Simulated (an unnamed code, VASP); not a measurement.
**As: VASP beside the unnamed code**

The input INCAR:

```
PREC = Accurate ; ENCUT = 520
EDIFF = 1E-6 ; ISMEAR = -1
SIGMA = 0.1 ; LREAL = F
LASPH = T ; NELM = 80
ALGO = Normal ; ISIF = 2
LWAVE = F ; LCHARG = T
LELF = T ; LVHAR = T
NBANDS = 8
```

Contents of KPOINTS:

```
Automatic mesh
0
Gamma
  13 13 13
```

Contents of POSCAR:

```
As
1.0
    2.6389295419      0.0000000000      0.0000000000
    0.0000000000      2.6389295419      0.0000000000
    0.0000000000      0.0000000000      2.6389295419
As
1
Direct
    0.0000000000      0.0000000000      0.0000000000
```

Input for the unnamed code:

```yaml
crystal:
  lattice:
    - [2.6389295419, 0.0, 0.0]
    - [0.0, 2.6389295419, 0.0]
    - [0.0, 0.0, 2.6389295419]
  atoms:
    - { symbol: As, position: [0.0, 0.0, 0.0] }
hamiltonian:
  xc: lda
  pseudopotentials:
    kind: paw
    paw:
      As: "pseudopotentials/As.paw"
basis:
  ecutwfc: 420
  fft_grid_basis: typed
kpoints:
  mp_grid: { grid: [13, 13, 13], shift: [0, 0, 0] }
magnetization:
  spin_polarized: false
scf:
  occupations: { method: fermi_dirac, width: 0.1 }
  lower_state_search: "off"
output:
  stress: true
```

Alike in both runs: task single point; functional LDA; k mesh 13 × 13 × 13; occupations fermi-dirac, width 0.1 eV; no spin polarisation.

|  | VASP | unnamed code |
| --- | --- | --- |
| version | VASP 6.6.1 | unnamed code |
| potentials or method | VASP PAW LDA potentials, release 64 (As), cutoff 520 eV | plane waves (420 eV) with PAW, scalar-relativistic |
| valence electrons in the cell | 5 | 15 |

```csv
,VASP,unnamed code,unnamed code less VASP
pressure (GPa),4.7,4.2,-0.53
```

LDA's correlation is that of Perdew and Zunger in VASP and of Perdew and Wang (1992) in the unnamed code. VASP's potentials hold 5 valence electrons a cell and the unnamed code's 15, so a difference there can come from the potentials and not from the codes.
